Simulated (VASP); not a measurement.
Runs of VASP 6.6.1 on Cs3Ru. The structure is that of space group Pm-3m (No. 221), or close to it. The cells are those of the table. 

| task | cell | k mesh | cutoff (eV) | gap on the mesh (eV) | pressure (GPa) | relaxed volume (Å³/atom) |
| --- | --- | --- | --- | --- | --- | --- |
| single point | a = 5.657 Å, 4 atoms | 10 × 10 × 10 | 520 | none | 0.1 | - |
| relaxation of cell and atoms | relaxed from a = 5.657 Å, 4 atoms | 8 × 8 × 8 | 600 | none | 0.0 | 45.67 |
| single point | a = 5.657 Å, 4 atoms | 8 × 8 × 8 | 520 | none | 0.1 | - |
| relaxation of cell and atoms | relaxed from a = 5.265 Å, 4 atoms | 10 × 10 × 10 | 600 | none | 0.0 | 45.91 |
| single point | a = 5.265 Å, 4 atoms | 4 × 4 × 4 | 520 | none | (a) | - |

Alike in all rows: level PBE; potentials or basis VASP PAW PBE potentials, release 64 (Cs_sv, Ru_pv); no spin polarisation; smearing gaussian 0.1 eV.

Estimate the missing entries.

(a) 2.3.

Caveats: spin-orbit coupling is left out, which moves the levels of the heavy elements; the volume moved by over 15 % at a fixed basis, so the end points are rough (at least some runs).

A k mesh can miss the band edges, and the runs leave out spin-orbit coupling on Cs, Ru.

A gap of «none» marks levels without a gap at the run's occupations.

Wall times with 4 atoms in the input: PBE single point (3 runs), 31 s to 3.6 min each; PBE cell relaxation (2 runs), 5.9 to 11 min each. They ran on one MPI rank of Intel Xeon 6975P-C (Granite Rapids). Launch command: `mpirun -np 1 vasp_std > vasp.out`. The times give a sense of scale, and aren't a controlled comparison. The hosts were shared with other jobs.
